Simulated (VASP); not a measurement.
Here is a VASP 6.6.1 calculation.

Contents of INCAR:

```
SYSTEM = SiNi
ALGO = Normal
EDIFF = 1E-6
ENCUT = 520
GGA = PS
ISIF = 2
ISMEAR = 0
LASPH = .TRUE.
LCHARG = .FALSE.
LREAL = .FALSE.
LWAVE = .FALSE.
NBANDS = 38
NELM = 80
PREC = Accurate
SIGMA = 0.15
```

KPOINTS

```
k-points
0
G
  10 10 10
  0 0 0
```

POSCAR

```
SiNi
1.0
    4.4679769961      0.0000000000      0.0000000000
    0.0000000000      4.4679769961      0.0000000000
    0.0000000000      0.0000000000      4.4679769961
Si Ni
4 4
Direct
    0.8658474710      0.8658474710      0.8658474710
    0.6535354713      0.1535354713      0.3464645287
    0.3464645287      0.6535354713      0.1535354713
    0.1535354713      0.3464645287      0.6535354713
    0.1489904887      0.1489904887      0.1489904887
    0.3510095113      0.8510095113      0.6489904887
    0.6489904887      0.3510095113      0.8510095113
    0.8510095113      0.6489904887      0.3510095113
```

Potentials or basis: VASP PAW PBE potentials, release 64 (Si, Ni).

Command:

```bash
$ cat potpaw_PBE.64/Si/POTCAR potpaw_PBE.64/Ni/POTCAR > POTCAR
$ mpirun -np 1 vasp_std > vasp.out
```

Problem. What does it give for the pressure?

Solution. 0.9 GPa.

Problem. What does it give for the largest force?

Solution. 1.962 eV/Å.

Problem. Estimate the band gap on the k mesh.

Solution. Zero (bands 28 and 29 overlap by 1.21 eV).

Stress tensor (GPa, compression positive):
```
0.88 0.71 0.71
0.71 0.88 0.71
0.71 0.71 0.88
```

Caveat: the cell differs from its parent crystal (atom 1 (Si) moved +0.150 Å towards its neighbour atom 5 (Ni) at 2.341 Å); the PAW data sets were made with another functional, which shifts forces and pressure a little. Spin polarisation is off, so any magnetic state and its effect on volume and gap are missing.

Timing: the PBEsol single point behind this (8 atoms in its input) took 21 min on one MPI rank of Intel Xeon 8259CL. The host was shared with other jobs, which can slow a run.
